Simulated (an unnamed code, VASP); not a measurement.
**Cd3S5 in VASP and in the unnamed code**

The input INCAR:

```
PREC = Accurate
ENCUT = 520
EDIFF = 1E-7
ISMEAR = 0
SIGMA = 0.2
LREAL = F
LASPH = T
NELM = 80
ALGO = Normal
ISIF = 2
LWAVE = F
LCHARG = F
GGA = PE
NBANDS = 43
```

Contents of KPOINTS:

```
Automatic mesh
0
Gamma
  4 6 6
```

POSCAR

```
Cd3S5
1.0
    0.0000000000      0.0000000000      5.0188069737
    7.0790376727      0.0000000000      0.0000000000
   -3.5395188363      6.1306264589      0.0000000000
Cd S
3 5
Direct
    0.5000000000      0.6522718019      1.0000000000
    0.5000000000      0.0000000000      0.6522718019
    0.5000000000      0.3477281981      0.3477281981
    0.2077816322      0.3333333333      0.6666666667
    0.7922183678      0.3333333333      0.6666666667
    0.7922183678      0.6666666667      0.3333333333
    0.2077816322      0.6666666667      0.3333333333
    0.5000000000      0.0000000000      0.0000000000
```

Input for the unnamed code:

```yaml
crystal:
  lattice:
    - [0.0, 0.0, 5.0188069737]
    - [7.0790376727, 0.0, 0.0]
    - [-3.5395188363, 6.1306264589, 0.0]
  atoms:
    - { symbol: Cd, position: [0.5, 0.6522718019, 1.0] }
    - { symbol: Cd, position: [0.5, 0.0, 0.6522718019] }
    - { symbol: Cd, position: [0.5, 0.3477281981, 0.3477281981] }
    - { symbol: S, position: [0.2077816322, 0.3333333333, 0.6666666667] }
    - { symbol: S, position: [0.7922183678, 0.3333333333, 0.6666666667] }
    - { symbol: S, position: [0.7922183678, 0.6666666667, 0.3333333333] }
    - { symbol: S, position: [0.2077816322, 0.6666666667, 0.3333333333] }
    - { symbol: S, position: [0.5, 0.0, 0.0] }
basis:
  ecutwfc: 420
kpoints:
  mp_grid: { grid: [4, 6, 6] }
hamiltonian:
  xc: pbe
scf:
  occupations: { method: gaussian, width: 0.2 }
  lower_state_search: "off"
output:
  forces: true
  stress: true
  eigenvalues: true
```

Alike in both runs: task single point; functional PBE; k mesh 4 × 6 × 6; occupations gaussian, width 0.2 eV; no spin polarisation.

```csv
,VASP,unnamed code
version,VASP 6.6.1,unnamed code
potentials or method,"VASP PAW PBE potentials, release 64 (Cd, S)","scalar-relativistic, plane waves, PAW"
plane-wave cutoff (eV),520,420
valence electrons in the cell,66,90
```

```tsv
	VASP	unnamed code	unnamed code less VASP
gap on the k mesh at the Fermi level (eV)	none	none	-
pressure (GPa)	0.2	0.1	-0.10
traceless stress, the component that is largest in VASP (GPa)	0.10	0.44	+0.341
rms of the force components (eV/Å)	0.042	0.020	-0.0220
```

Atom by atom the forces differ by 0.061 eV/Å (rms over components). A gap of «none» marks a metal or a gap that the smearing closes. VASP's potentials hold 66 valence electrons a cell and the unnamed code's 90, so a difference there can come from the potentials and not from the codes.

Run times:

- unnamed code: 6.5 s of wall time on 1 thread of an AMD EPYC 9R45 (Zen 5), started by `dft run input.yaml --threads 1 --pin off --max-ram 2560MiB --backend cpu --events-out ev --progress --plain --runs-dir out`.

Each time is that of a single run on a host shared with other jobs, which can slow it. A run may also have computed things that aren't shown. The unnamed code was a development build.
